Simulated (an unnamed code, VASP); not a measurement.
# Two plane-wave programs on Hf3B

```
Hf B
1.0
     5.87245    0.00000    0.00000
    -2.93623    5.08569    0.00000
     0.00000    0.00000    4.72157
Hf B
6 2
Direct
  0.82648 0.65296 0.25000
  0.17352 0.82648 0.75000
  0.34704 0.17352 0.25000
  0.17352 0.34704 0.75000
  0.82648 0.17352 0.25000
  0.65296 0.82648 0.75000
  0.33333 0.66667 0.25000
  0.66667 0.33333 0.75000
```

Alike in both runs: functional PBE; k mesh 6 × 6 × 4; occupations gaussian, width 0.1 eV; no spin polarisation.

The unnamed code relaxed the structure, and its values are those at the end. VASP's run is a single point on that final structure, the one shown.

```csv
,VASP,unnamed code
version,VASP 6.6.1,unnamed code
potentials or method,"VASP PAW PBE potentials, release 64 (Hf_pv, B)","scalar-relativistic, plane waves, PAW"
plane-wave cutoff (eV),520,420
valence electrons in the cell,66,162
```

The unnamed code gave:

* gap on the k mesh at the Fermi level (eV): none
* pressure (GPa): 0.0
* rms of the force components (eV/Å): 0.002

**Question.** Which values does VASP return?

**Answer.** gap on the k mesh at the Fermi level (eV): none; pressure (GPa): -0.5; rms of the force components (eV/Å): 0.011.

A gap of «none» marks a metal or a gap that the smearing closes. The functional is the same, so the differences come from potentials, cutoffs and numerics. VASP's potentials hold 66 valence electrons a cell and the unnamed code's 162, so a difference there can come from the potentials and not from the codes.

Neither program's run includes spin-orbit coupling.

Time and hardware:

|  | unnamed code | VASP |
| --- | --- | --- |
| wall time | 198 s | not given |
| run on | 1 thread | 1 core |
| processor | not recorded | Intel Xeon Platinum 8488C (Sapphire Rapids) |
| launch command | `dft run input.yaml --threads 1 --pin off --max-ram 2560MiB --backend cpu --events-out ev --progress --plain --runs-dir out` | `mpirun -np 1 vasp_std > vasp.out` |

Each time is that of a single run on a host shared with other jobs, which can slow it. The unnamed code's time covers its whole relaxation, of 6 steps. The unnamed code was a development build.
